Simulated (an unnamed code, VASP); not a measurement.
**NbH: VASP beside the unnamed code**

```
CELL_PARAMETERS angstrom
2.96951 0.00000 0.00000
-1.48475 2.57167 0.00000
0.00000 0.00000 2.73714
ATOMIC_POSITIONS crystal
Nb 0.66667 0.33333 0.50000
H 0.33333 0.66667 0.00000
```

Alike in both runs: task relaxation of cell and atoms; functional PBE; k mesh 24 × 24 × 20; occupations gaussian, width 0.1 eV; no spin polarisation.

```csv
,VASP,unnamed code
version,VASP 6.6.1,unnamed code
potentials or method,"VASP PAW PBE potentials, release 64 (Nb_sv, H)","scalar-relativistic, plane waves, PAW"
plane-wave cutoff (eV),600,420
valence electrons in the cell,14,14
```

The unnamed code gave:

| Quantity | Value |
| --- | --- |
| gap on the k mesh at the Fermi level, each at its own relaxed structure (eV) | none |
| relaxed volume (Å³/atom) | 10.50 |
| relaxed length of the cell vector where the two differ most in proportion (Å) | 2.970 |

Task: What did VASP give for the same quantities?

Result: gap on the k mesh at the Fermi level, each at its own relaxed structure (eV): none; relaxed volume (Å³/atom): 10.48; relaxed length of the cell vector where the two differ most in proportion (Å): 2.968.

A gap of «none» marks a metal or a gap that the smearing closes.

Run times:

- unnamed code: 69 s of wall time on 1 thread of an Arm Neoverse V2, started by `dft run input.yaml --threads 1 --pin off --max-ram 2560MiB --backend cpu --events-out ev --progress --plain --runs-dir out`.

Each run was timed once on a host shared with other jobs, which can slow it. The unnamed code's time covers its whole relaxation, of 5 steps. The unnamed code was a development build. These times show the scale of the cost.
